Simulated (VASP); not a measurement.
LiF, 2 atoms in the cell. Symmetry: I4/mmm, No. 139, tetragonal system. The conventional cell has a = 2.821 Å, b = 2.821 Å, c = 3.760 Å, α = 90.00°, β = 90.00°, γ = 90.00°. Within 2.5 Å of Li (site symmetry 4/mmm) lie 6 F at 1.88 to 1.99 Å. Within 2.5 Å of F (site symmetry 4/mmm) lie 6 Li at 1.88 to 1.99 Å.  This cell differs from its parent crystal: uniaxial z strain -5.8%.

| Quantity | Value |
| --- | --- |
| Program | VASP 6.6.1 |
| Task | single point |
| Functional | HSE06 |
| Potentials or basis | VASP PAW PBE potentials, release 64 (Li_sv, F) |
| Cutoff | 520 eV |
| k mesh | 8 × 8 × 8 |
| Occupations | gaussian, width 0.01 eV |
| Spin | no spin polarisation |
| Dipole correction | no |
| Grid for exact exchange (PRECFOCK) | Normal |
| Further INCAR settings | ALGO = Normal; EDIFF = 1e-07; NBANDS = 12 |
| Share of exact exchange | 0.25 |
| Screening parameter | 0.2079 1/Å |

Potentials or basis: VASP PAW PBE potentials, release 64 (Li_sv, F).

Run with:

```bash
$ cat potpaw_PBE.64/Li_sv/POTCAR potpaw_PBE.64/F/POTCAR > POTCAR
$ cp INCAR.step1 INCAR
$ mpirun -np 1 vasp_std > vasp.out
$ cp INCAR.step2 INCAR
$ mpirun -np 1 vasp_std > vasp.out
```

Hardware: 1 thread of Oxide Virtual Turin-like Processor, with other jobs on the host.

**Question.** How long does it take, and how much memory?

**Answer.** Wall time 47 min on 1 thread of Oxide Virtual Turin-like Processor, with other jobs on the host, peak memory 0.21 GiB. Counts: k points 59.
